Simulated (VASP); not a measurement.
# Al2Ru (P4/nmm) in VASP: notebook

Runs on Al2Ru. Level: PBEsol. Tasks: single point.

Everything below comes from runs of VASP 6.6.1. Logs are shortened: lines on timing, memory, paths and dates and some standing lists are left out, and cuts for length are marked.

### Step 1. The cell of the first run

It takes space group P4/nmm (No. 129, tetragonal). Conventional cell: a = 3.121 Å, b = 3.121 Å, c = 17.096 Å, α = 90.00°, β = 90.00°, γ = 90.00°. Al (site symmetry 4mm) has 5 Ru at 2.58 to 2.87 Å and 9 Al at 2.68 to 3.12 Å within 3.4 Å. Al (site symmetry 4mm) has 5 Ru at 2.58 to 2.87 Å and 9 Al at 2.68 to 3.12 Å within 3.4 Å. Al (site symmetry 4mm) has 5 Ru at 2.58 to 3.12 Å and 9 Al at 2.68 to 3.12 Å within 3.4 Å. Al (site symmetry 4mm) has 5 Ru at 2.58 to 2.87 Å and 9 Al at 2.68 to 3.12 Å within 3.4 Å. Within 3.4 Å of Ru (site symmetry 4mm) lie 10 Al at 2.58 to 2.87 Å and 4 Ru at 3.12 Å. Within 3.4 Å of Ru (site symmetry 4mm) lie 10 Al at 2.58 to 3.12 Å and 4 Ru at 3.12 Å.

### Step 2. Single point, PBEsol (the distance across one plane changed)

INCAR

```
SYSTEM = Al2Ru
ALGO = Fast
EDIFF = 1E-6
ENCUT = 520
GGA = PS
ISIF = 2
ISMEAR = 0
LASPH = .TRUE.
LCHARG = .TRUE.
LELF = .TRUE.
LREAL = .FALSE.
LVHAR = .TRUE.
LWAVE = .FALSE.
NBANDS = 52
NELM = 60
PREC = Accurate
SIGMA = 0.15
```

KPOINTS

```
k-points
0
G
  15 15 3
  0 0 0
```

POSCAR

```
Al2Ru
1.0
   -3.1213577640      0.0000000000      0.0000000000
    0.0000000000     -3.1213577640      0.0000000000
    0.0000000000      0.0000000000     17.0962082954
Al Ru
8 4
Direct
    0.5000000000      0.5000000000      0.4478912744
    1.0000000000      1.0000000000      0.2015470557
    0.5000000000      0.5000000000      0.9405797116
    1.0000000000      1.0000000000      0.6942354930
    0.0000000000      0.0000000000      0.0447971629
    0.5000000000      0.5000000000      0.7838298187
    0.0000000000      0.0000000000      0.5374856001
    0.5000000000      0.5000000000      0.2911413815
    0.0000000000      0.0000000000      0.3695163279
    0.5000000000      0.5000000000      0.1231721093
    0.0000000000      0.0000000000      0.8622047652
    0.5000000000      0.5000000000      0.6158605465
```

Potentials or basis: VASP PAW PBE potentials, release 64 (Al, Ru_pv).

Command:

```bash
> cat potpaw_PBE.64/Al/POTCAR potpaw_PBE.64/Ru_pv/POTCAR > POTCAR
> mpirun -np 1 vasp_std > vasp.out
```

OUTCAR:

```text
SYSTEM = Al2Ru
   EDIFF = 1E-6
   ENCUT = 520
   GGA = PS
   ISIF = 2
   ISMEAR = 0
   LASPH = .TRUE.
   LREAL = .FALSE.
   NELM = 60
   PREC = Accurate

 ion  position               nearest neighbor table
   1  0.500  0.500  0.448-   9 2.58   9 2.58   9 2.58   9 2.58   8 2.68   7 2.69   7 2.69   7 2.69
                             7 2.69  12 2.87
   2  0.000  0.000  0.202-  10 2.58  10 2.58  10 2.58  10 2.58   5 2.68   8 2.69   8 2.69   8 2.69
                             8 2.69   9 2.87
   3  0.500  0.500  0.941-  11 2.58  11 2.58  11 2.58  11 2.58   6 2.68   5 2.84   5 2.84   5 2.84
                             5 2.84  10 3.12
   4  0.000  0.000  0.694-  12 2.58  12 2.58  12 2.58  12 2.58   7 2.68   6 2.69   6 2.69   6 2.69
                             6 2.69  11 2.87
   5  0.000  0.000  0.045-  10 2.58  10 2.58  10 2.58  10 2.58   2 2.68   3 2.84   3 2.84   3 2.84
                             3 2.84  11 3.12
   6  0.500  0.500  0.784-  11 2.58  11 2.58  11 2.58  11 2.58   3 2.68   4 2.69   4 2.69   4 2.69
                             4 2.69  12 2.87
   7  0.000  0.000  0.537-  12 2.58  12 2.58  12 2.58  12 2.58   4 2.68   1 2.69   1 2.69   1 2.69
                             1 2.69   9 2.87
   8  0.500  0.500  0.291-   9 2.58   9 2.58   9 2.58   9 2.58   1 2.68   2 2.69   2 2.69   2 2.69
                             2 2.69  10 2.87
   9  0.000  0.000  0.370-   8 2.58   8 2.58   8 2.58   8 2.58   1 2.58   1 2.58   1 2.58   1 2.58
                             7 2.87   2 2.87
  10  0.500  0.500  0.123-   2 2.58   2 2.58   2 2.58   2 2.58   5 2.58   5 2.58   5 2.58   5 2.58
                             8 2.87   3 3.12
  11  0.000  0.000  0.862-   3 2.58   3 2.58   3 2.58   3 2.58   6 2.58   6 2.58   6 2.58   6 2.58
                             4 2.87   5 3.12
  12  0.500  0.500  0.616-   7 2.58   7 2.58   7 2.58   7 2.58   4 2.58   4 2.58   4 2.58   4 2.58
                             1 2.87   6 2.87

  LATTYP: Found a simple tetragonal cell.
 ALAT       =     3.1213577640
 C/A-ratio  =     5.4771703816

  Lattice vectors:

 A1 = (  -3.1213577640,   0.0000000000,   0.0000000000)
 A2 = (   0.0000000000,  -3.1213577640,   0.0000000000)
 A3 = (   0.0000000000,   0.0000000000,  17.0962082954)

Analysis of symmetry for initial positions (statically):
=====================================================================
 Subroutine PRICEL returns:
 Original cell was already a primitive cell.

 Routine SETGRP: Setting up the symmetry group for a
 simple tetragonal supercell.

 Subroutine GETGRP returns: Found 16 space group operations
 (whereof  8 operations were pure point group operations)
 out of a pool of 16 trial point group operations.

The static configuration has the point symmetry C_4v.
 The point group associated with its full space group is D_4h.

Analysis of symmetry for dynamics (positions and initial velocities):
=====================================================================
 Subroutine PRICEL returns:
 Original cell was already a primitive cell.

 Routine SETGRP: Setting up the symmetry group for a
 simple tetragonal supercell.

 Subroutine GETGRP returns: Found 16 space group operations
 (whereof  8 operations were pure point group operations)
 out of a pool of 16 trial point group operations.

The dynamic configuration has the point symmetry C_4v.
 The point group associated with its full space group is D_4h.

 Subroutine INISYM returns: Found 16 space group operations
 (whereof  8 operations are pure point group operations),
 and found     1 'primitive' translations

----------------------------------------------------------------------------------------

                                     Primitive cell

  volume of cell :     166.5662

  direct lattice vectors                    reciprocal lattice vectors
    -3.121357764  0.000000000  0.000000000    -0.320373400  0.000000000  0.000000000
     0.000000000 -3.121357764  0.000000000     0.000000000 -0.320373400  0.000000000
     0.000000000  0.000000000 17.096208295     0.000000000  0.000000000  0.058492502

  length of vectors
     3.121357764  3.121357764 17.096208295     0.320373400  0.320373400  0.058492502

  position of ions in fractional coordinates (direct lattice)
     0.500000000  0.500000000  0.447891274
     0.000000000  0.000000000  0.201547056
     0.500000000  0.500000000  0.940579712
     0.000000000  0.000000000  0.694235493
     0.000000000  0.000000000  0.044797163
     0.500000000  0.500000000  0.783829819
     0.000000000  0.000000000  0.537485600
     0.500000000  0.500000000  0.291141381
     0.000000000  0.000000000  0.369516328
     0.500000000  0.500000000  0.123172109
     0.000000000  0.000000000  0.862204765
     0.500000000  0.500000000  0.615860547

  ion indices of the primitive-cell ions
   primitive index   ion index
                 1           1
                 2           2
                 3           3
                 4           4
                 5           5
                 6           6
                 7           7
                 8           8
                 9           9
                10          10
                11          11
                12          12

----------------------------------------------------------------------------------------

 KPOINTS: k-points

Automatic generation of k-mesh.
 Grid dimensions read from file:
 generate k-points for:   15   15    3

 Generating k-lattice:

  Cartesian coordinates                     Fractional coordinates (reciprocal lattice)
    -0.021358227  0.000000000  0.000000000     0.066666667  0.000000000  0.000000000
     0.000000000 -0.021358227  0.000000000     0.000000000  0.066666667  0.000000000
     0.000000000  0.000000000  0.019497501     0.000000000  0.000000000  0.333333333

  Length of vectors
     0.021358227  0.021358227  0.019497501

  Shift w.r.t. Gamma in fractional coordinates (k-lattice)
     0.000000000  0.000000000  0.000000000

 Subroutine IBZKPT returns following result:
 ===========================================

 Found     72 irreducible k-points:

 Following reciprocal coordinates:
            Coordinates               Weight
  0.000000  0.000000  0.000000      1.000000
  0.066667  0.000000  0.000000      4.000000
  0.133333  0.000000  0.000000      4.000000
  0.200000  0.000000  0.000000      4.000000
  0.266667  0.000000  0.000000      4.000000
  0.333333  0.000000  0.000000      4.000000
[... 16 lines left out ...]
  0.266667  0.200000  0.000000      8.000000
  0.333333  0.200000  0.000000      8.000000
 [... further k-points ...]
   k-points           NKPTS =     72   k-points in BZ     NKDIM =     72   number of bands    NBANDS=     52
   number of dos      NEDOS =    301   number of ions     NIONS =     12
   total plane-waves  NPLWV =  73728
   dimension x,y,z NGX =    24 NGY =   24 NGZ =  128
   dimension x,y,z NGXF=    48 NGYF=   48 NGZF=  256
   ions per type =               8   4
   NGX,Y,Z   is equivalent  to a cutoff of  12.78, 12.78, 12.45 a.u.
   NGXF,Y,Z  is equivalent  to a cutoff of  25.57, 25.57, 24.89 a.u.
 SYSTEM =  Al2Ru
   PREC   = accura    normal or accurate (medium, high low for compatibility)
   ISTART =      0    job   : 0-new  1-cont  2-samecut
   ICHARG =      2    charge: 1-file 2-atom 10-const
   ISPIN  =      1    spin polarized calculation?
   LNONCOLLINEAR =      F non collinear calculations
   LSORBIT =      F    spin-orbit coupling
   LASPH  =      T    aspherical Exc in radial PAW
   ENCUT  =  520.0 eV  38.22 Ry    6.18 a.u.   5.80  5.80 31.79*2*pi/ulx,y,z
   NELM   =     60;   NELMIN=  2; NELMDL= -5     # of ELM steps
   EDIFF  = 0.1E-05   stopping-criterion for ELM
   LREAL  =      F    real-space projection
   EDIFFG = 0.1E-04   stopping-criterion for IOM
   NSW    =      0    number of steps for IOM
   IBRION =     -1    ionic relax: 0-MD 1-quasi-New 2-CG
   NFREE  =      0    steps in history (QN), initial steepest desc. (CG)
   ISIF   =      2    stress and relaxation
   ISYM   =      2    0-nonsym 1-usesym 2-fastsym
   POTIM  = 0.5000    time-step for ionic-motion
   TEBEG  =    0.0;   TEEND  =   0.0 temperature during run
   PSTRESS=    0.0 pullay stress
   NELECT =      80.0000    total number of electrons
   NUPDOWN=      -1.0000    fix difference up-down
   EMIN   =  10.00;   EMAX   =-10.00  energy-range for DOS
   EFERMI =   0.00;   METHOD = LEGACY
   ISMEAR =     0;   SIGMA  =   0.15  broadening in eV -4-tet -1-fermi 0-gaus
   EFERMI_NEDOS =   21; number of points for ismear=-14 and -15
   IALGO  =     68    algorithm
   IMIX   =      4    mixing-type and parameters
     AMIX     =   0.40;   BMIX     =  1.00
     AMIX_MAG =   1.60;   BMIX_MAG =  1.00
  volume/ion in A,a.u.               =      13.88        93.67
  Fermi-wavevector in a.u.,A,eV,Ry     =   1.282062  2.422747 22.363682  1.643684
  Thomas-Fermi vector in A             =   2.414396
   LORBIT       =      0    0 simple, 1 ext, 2 COOP (PROOUT), +10 PAW based schemes
   GGA     = PS    functional components
   LHFCALC =     F    Hartree Fock is set to
   AEXX    =    0.0000 exact exchange contribution
   IVDW    =     0    specifies the selected vdW correction
   LEPSILON=     F    determine dielectric tensor
   LRPA    =     F    only Hartree local field effects (RPA)
 non-spin polarized calculation
 RMM-DIIS sequential band-by-band and
 Gauss-broadening in eV      SIGMA  =   0.15
  energy-cutoff  :      520.00
  volume of cell :      166.57
 maximum number of plane-waves:      4546
 NGX is ok and might be reduce to    24

 number of electron      79.9999992 magnetization

 Free energy of the ion-electron system (eV)
  ---------------------------------------------------
  ext. energy  EPLUGINS =         0.00000000
  ---------------------------------------------------
  free energy    TOTEN  =       -81.20245640 eV

  energy without entropy =      -81.18990793  energy(sigma->0) =      -81.19618217

 E-fermi :  10.3698     XC(G=0): -11.9561

 val. band max:       10.2307121792   @ k =   0.2667   0.2667   0.3333
 cond. band min:      10.3994768360   @ k =   0.3333   0.3333   0.0000
 fundamental gap:      0.1687646568
 Fermi energy:        10.3698007048

 k-point     1 :       0.0000    0.0000    0.0000
  band No.  band energies     occupation
      1     -32.2262      2.00000
      2     -32.2262      2.00000
      3     -32.2262      2.00000
      4     -32.2262      2.00000
      5     -32.1788      2.00000
      6     -32.1788      2.00000
[... 44 lines left out ...]
     51      15.6890      0.00000
     52      16.4102      0.00000

 k-point     2 :       0.0667    0.0000    0.0000
  band No.  band energies     occupation
      1     -32.2320      2.00000
      2     -32.2320      2.00000
      3     -32.2257      2.00000
      4     -32.2256      2.00000
      5     -32.1847      2.00000
      6     -32.1847      2.00000
[... 44 lines left out ...]
     51      16.0007      0.00000
     52      16.0488      0.00000

 k-point     3 :       0.1333    0.0000    0.0000
  band No.  band energies     occupation
      1     -32.2485      2.00000
      2     -32.2484      2.00000
      3     -32.2243      2.00000
      4     -32.2242      2.00000
      5     -32.2011      2.00000
      6     -32.2011      2.00000
[... 44 lines left out ...]
     51      15.1406      0.00000
     52      16.0699      0.00000
[... 1046 lines left out ...]
 k-point    23 :       0.2667    0.2000    0.0000
  band No.  band energies     occupation
      1     -32.2954      2.00000
      2     -32.2954      2.00000
      3     -32.2653      2.00000
      4     -32.2653      2.00000
      5     -32.2481      2.00000
      6     -32.2481      2.00000
[... 44 lines left out ...]
     51      15.2160      0.00000
     52      15.3454      0.00000

 k-point    24 :       0.3333    0.2000    0.0000
  band No.  band energies     occupation
      1     -32.3214      2.00000
      2     -32.3214      2.00000
      3     -32.2741      2.00000
      4     -32.2741      2.00000
      5     -32.2627      2.00000
      6     -32.2627      2.00000
[... 44 lines left out ...]
     51      14.5380      0.00000
     52      14.5574      0.00000

 [... further k-points ...]
[... 5 lines left out ...]
  --------------------------------------------------------------------------------------
  -------------------------------------------------------------------------------------
  Total       -1.4624094     -1.4624094     -2.3896194      0.0000000     -0.0000000      0.0000000
  in kB      -14.0667137    -14.0667137    -22.9854186      0.0000000     -0.0000000      0.0000000
  external PRESSURE =     -17.0396154 kB  Pullay stress =       0.0000000 kB

 VOLUME and BASIS-vectors are now :
 -----------------------------------------------------------------------------
  energy-cutoff  :      520.00
  volume of cell :      166.57
      direct lattice vectors                 reciprocal lattice vectors
    -3.121357764  0.000000000  0.000000000    -0.320373400  0.000000000  0.000000000
     0.000000000 -3.121357764  0.000000000     0.000000000 -0.320373400  0.000000000
     0.000000000  0.000000000 17.096208295     0.000000000  0.000000000  0.058492502

 POSITION                                       TOTAL-FORCE (eV/Angst)
 -----------------------------------------------------------------------------------
     -1.56068     -1.56068      7.65724         0.000000      0.000000      0.002826
      0.00000      0.00000      3.44569         0.000000     -0.000000     -0.072506
     -1.56068     -1.56068     16.08035        -0.000000     -0.000000      0.695222
      0.00000      0.00000     11.86879         0.000000      0.000000      0.022016
      0.00000      0.00000      0.76586         0.000000      0.000000     -0.695222
     -1.56068     -1.56068     13.40052         0.000000      0.000000      0.072506
      0.00000      0.00000      9.18897        -0.000000     -0.000000     -0.002826
     -1.56068     -1.56068      4.97741         0.000000     -0.000000     -0.022016
      0.00000      0.00000      6.31733         0.000000     -0.000000     -0.022213
     -1.56068     -1.56068      2.10578         0.000000     -0.000000     -0.048692
      0.00000      0.00000     14.74043         0.000000     -0.000000      0.048692
     -1.56068     -1.56068     10.52888        -0.000000     -0.000000      0.022213
 -----------------------------------------------------------------------------------
    total drift:                               -0.000000     -0.000000      0.000206

  FREE ENERGIE OF THE ION-ELECTRON SYSTEM (eV)
  ---------------------------------------------------
  free  energy   TOTEN  =       -81.2024564045 eV

  energy  without entropy=      -81.1899079349  energy(sigma->0) =      -81.19618217
```

Run time: 15 min. Hardware: 1 thread of Oxide Virtual Turin-like, shared host; peak memory 0.52 GiB.

Results:

- Free energy: -81.2025 eV
- Pressure: -1.7 GPa
- Largest force: 0.695 eV/Å
- Band gap on the k mesh: zero (bands 40 and 41 overlap by 0.13 eV)

Forces in eV/Å, atoms in the order of the input:
```
Al   0.000  0.000  0.003
Al   0.000  0.000 -0.073
Al   0.000  0.000  0.695
Al   0.000  0.000  0.022
Al   0.000  0.000 -0.695
Al   0.000  0.000  0.073
Al   0.000  0.000 -0.003
Al   0.000  0.000 -0.022
Ru   0.000  0.000 -0.022
Ru   0.000  0.000 -0.049
Ru   0.000  0.000  0.049
Ru   0.000  0.000  0.022
```

Levels at points of the mesh, in eV from the Fermi level:
```
           k point  band 38  band 39  band 40  band 41  band 42  band 43
(0.00, 0.00, 0.00)    -0.97    -0.93    -0.92     2.16     3.23     3.23
```

Caveat: the cell differs from its parent crystal (the distance across one plane changed); the PAW data sets were made with another functional, which shifts forces and pressure a little.

[end of part 1 of 2]

The gap in the log of VASP goes by the Fermi energy; the results here count the filled bands.